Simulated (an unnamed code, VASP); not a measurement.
## Zn in VASP and in the unnamed code

```
Zn
1.0
     2.67000    0.00000    0.00000
    -1.33500    2.31229    0.00000
     0.00000    0.00000    4.96600
Zn
2
Direct
  0.66542 0.31974 0.74893
  0.32257 0.68013 0.25107
```

Change from the starting cell: atoms moved at random, drawn with an rms of 0.05 Å.

Alike in both runs: task single point; functional PBEsol; k mesh 11 × 11 × 6; occupations fermi-dirac, width 0.05 eV; no spin polarisation.

|  | VASP | unnamed code |
| --- | --- | --- |
| version | VASP 6.6.1 | unnamed code |
| potentials or method | VASP PAW PBE potentials, release 64 (Zn), cutoff 520 eV | all-electron LAPW, scalar-relativistic |

The unnamed code gave:

```
gap on the k mesh at the Fermi level (eV)                     : none
pressure (GPa)                                                : -5.6
traceless stress, the component that is largest in VASP (GPa) : 0.04
rms of the force components (eV/Å)                            : 0.026
```

Q: What did VASP give for the same quantities?

A: gap on the k mesh at the Fermi level (eV): none; pressure (GPa): -5.1; traceless stress, the component that is largest in VASP (GPa): 0.09; rms of the force components (eV/Å): 0.027.

VASP's potentials were made for PBE, not for PBEsol. Atom by atom the forces differ by 0.001 eV/Å (rms over components). A gap of «none» marks a metal or a gap that the smearing closes. The unnamed code ran all-electron here, and VASP with PAW potentials.

Run times:

|  | VASP | unnamed code |
| --- | --- | --- |
| wall time | not given | 70 s |
| run on | 1 core | 1 thread |
| processor | Intel Xeon Platinum 8488C (Sapphire Rapids) | Intel Xeon Platinum 8375C (Ice Lake) |
| launch command | `mpirun -np 1 vasp_std > vasp.out` | `dft run input.yaml --threads 1 --pin off --max-ram 3072MiB --backend cpu --events-out ev --progress --plain --runs-dir out` |

Each run was timed once on a host shared with other jobs, which can slow it. A run may also have computed things that aren't shown. The unnamed code was a development build. These times show the scale of the cost.
